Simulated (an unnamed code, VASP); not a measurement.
## Two plane-wave programs on BaCaTe2

The input INCAR:

```
SYSTEM = BaCaTe2
  PREC = Accurate
  ENCUT = 520
  EDIFF = 1E-6
  ISMEAR = 0
  SIGMA = 0.01
  LREAL = .FALSE.
  LASPH = .TRUE.
  NELM = 100
  ALGO = Normal
  ISIF = 2
  LWAVE = .FALSE.
  LCHARG = .TRUE.
  GGA = PE
  LELF = .TRUE.
  LVHAR = .TRUE.
  NBANDS = 24
```

File KPOINTS:

```
Automatic mesh
0
G
  6 6 6
  0 0 0
```

The input POSCAR:

```
BaCaTe2
1.0
    2.3738739046      1.3705567378      7.7790776214
   -2.3738739046      1.3705567378      7.7790776214
    0.0000000000     -2.7411134757      7.7790776214
Ca Ba Te
1 1 2
Direct
    1.0000000000      0.0000000000      0.0000000000
    0.5000000000      0.5000000000      0.5000000000
    0.2584844463      0.2584844463      0.2584844463
    0.7415155537      0.7415155537      0.7415155537
```

Input for the unnamed code:

```yaml
crystal:
  lattice:
    - [2.3738739046, 1.3705567378, 7.7790776214]
    - [-2.3738739046, 1.3705567378, 7.7790776214]
    - [0.0, -2.7411134757, 7.7790776214]
  atoms:
    - { symbol: Ca, position: [1.0, 0.0, 0.0] }
    - { symbol: Ba, position: [0.5, 0.5, 0.5] }
    - { symbol: Te, position: [0.2584844463, 0.2584844463, 0.2584844463] }
    - { symbol: Te, position: [0.7415155537, 0.7415155537, 0.7415155537] }
kpoints:
  mp_grid: { grid: [6, 6, 6] }
  band_path:
    path:
      - [0.0, 0.0, 0.0]
      - [0.5, 0.5, 0.5]
      - [0.8126392321, 0.1873607679, 0.5]
      - [0.5, -0.1873607679, 0.1873607679]
      - [0.5, 0.0, 0.0]
      - [0.3436803839, -0.3436803839, 0.0]
      - [0.6563196161, 0.0, 0.3436803839]
      - [0.5, 0.0, 0.5]
      - [0.0, 0.5, 0.5]
    npoints: 1
hamiltonian:
  xc: pbe
scf:
  occupations: { method: fixed }
  n_extra_bands: 5
output:
  forces: true
  stress: true
  eigenvalues: true
```

Alike in both runs: task single point; functional PBE; k mesh 6 × 6 × 6; no spin polarisation.

|  | VASP | unnamed code |
| --- | --- | --- |
| version | VASP 6.6.1 | unnamed code |
| potentials or method | VASP PAW PBE potentials, release 64 (Ca_sv, Ba_sv, Te) | plane waves, PAW |
| plane-wave cutoff (eV) | 520 | 420 |
| occupations | gaussian, width 0.01 eV | fixed |
| valence electrons in the cell | 32 | 52 |

```tsv
	VASP	unnamed code	unnamed code less VASP
gap on the k mesh at the Fermi level (eV)	1.43	1.49	+0.056
pressure (GPa)	0.4	0.1	-0.25
rms of the force components (eV/Å)	0.015	0.002	-0.0121
```

Atom by atom the forces differ by 0.017 eV/Å (rms over components). VASP's potentials hold 32 valence electrons a cell and the unnamed code's 52, so a difference there can come from the potentials and not from the codes.

Neither program's run includes spin-orbit coupling.

Cost of the runs:

|  | unnamed code | VASP |
| --- | --- | --- |
| wall time | 11 s | not given |
| run on | 2 threads | 1 core |
| processor | Arm Neoverse N1 | Intel Xeon 6975P-C (Granite Rapids) |
| launch command | `dft run input.yaml --threads 2 --pin off --max-ram 2764MiB --backend cpu --events-out ev --progress --plain --runs-dir out` | `mpirun -np 1 vasp_std > vasp.out` |

Each time is that of a single run on a host shared with other jobs, which can slow it. A run may also have computed things that aren't shown. The unnamed code was a development build. These times show the scale of the cost.
